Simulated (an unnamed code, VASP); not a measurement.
**Two plane-wave programs on TlAgS2**

The input INCAR:

```
SYSTEM = TlAgS2
PREC = Accurate
ENCUT = 520
EDIFF = 1E-6
ISMEAR = -1
SIGMA = 0.02
LREAL = .False.
LASPH = .True.
NELM = 100
ALGO = Normal
ISIF = 2
LWAVE = .False.
LCHARG = .False.
GGA = PE
NBANDS = 26
```

KPOINTS

```
Automatic mesh
0
Gamma
  6 6 4
  0 0 0
```

Contents of POSCAR:

```
TlAgS2
1.0
    4.2446456112      0.0000000000      0.0000000000
    0.0000000000      4.2446456112      0.0000000000
    0.0000000000      0.0000000000      6.0520286502
Ag S Tl
1 2 1
Direct
    0.0000000000      0.0000000000      0.0000000000
    0.0000000000      0.5000000000      0.2408631356
    0.5000000000      0.0000000000      0.7591368644
    0.5000000000      0.5000000000      0.5000000000
```

Input for the unnamed code:

```yaml
crystal:
  lattice:
    - [4.2446456112, 0.0, 0.0]
    - [0.0, 4.2446456112, 0.0]
    - [0.0, 0.0, 6.0520286502]
  atoms:
    - { symbol: Ag, position: [0.0, 0.0, 0.0] }
    - { symbol: S, position: [0.0, 0.5, 0.2408631356] }
    - { symbol: Tl, position: [0.5, 0.5, 0.5] }
    - { symbol: S, position: [0.5, 0.0, 0.7591368644] }
kpoints:
  mp_grid: { grid: [6, 6, 4] }
hamiltonian:
  xc: pbe
scf:
  occupations: { method: fermi_dirac, width: 0.02 }
  n_extra_bands: 5
output:
  forces: true
  stress: true
  eigenvalues: true
```

Alike in both runs: task single point; functional PBE; k mesh 6 × 6 × 4; occupations fermi-dirac, width 0.02 eV; no spin polarisation.

|  | VASP | unnamed code |
| --- | --- | --- |
| version | VASP 6.6.1 | unnamed code |
| potentials or method | VASP PAW PBE potentials, release 64 (Ag, S, Tl_d) | plane waves, PAW |
| plane-wave cutoff (eV) | 520 | 420 |
| valence electrons in the cell | 36 | 44 |

|  | VASP | unnamed code | unnamed code less VASP |
| --- | --- | --- | --- |
| pressure (GPa) | -1.4 | -1.3 | +0.08 |
| rms of the force components (eV/Å) | 0.016 | 0.014 | -0.0017 |

VASP's potentials hold 36 valence electrons a cell and the unnamed code's 44, so a difference there can come from the potentials and not from the codes.

Spin-orbit coupling is off throughout.

How long it took:

|  | unnamed code | VASP |
| --- | --- | --- |
| wall time | 4.8 s | not given |
| run on | 2 threads | 1 core |
| processor | Arm Neoverse V1 | Intel Xeon 8259CL |
| launch command | `dft run input.yaml --threads 2 --pin off --max-ram 2764MiB --backend cpu --events-out ev --progress --plain --runs-dir out` | `mpirun -np 1 vasp_std > vasp.out` |

Each run was timed once on a shared host, so it is rough. A run may also have computed things that aren't shown. The unnamed code was a development build. These times show the scale of the cost.
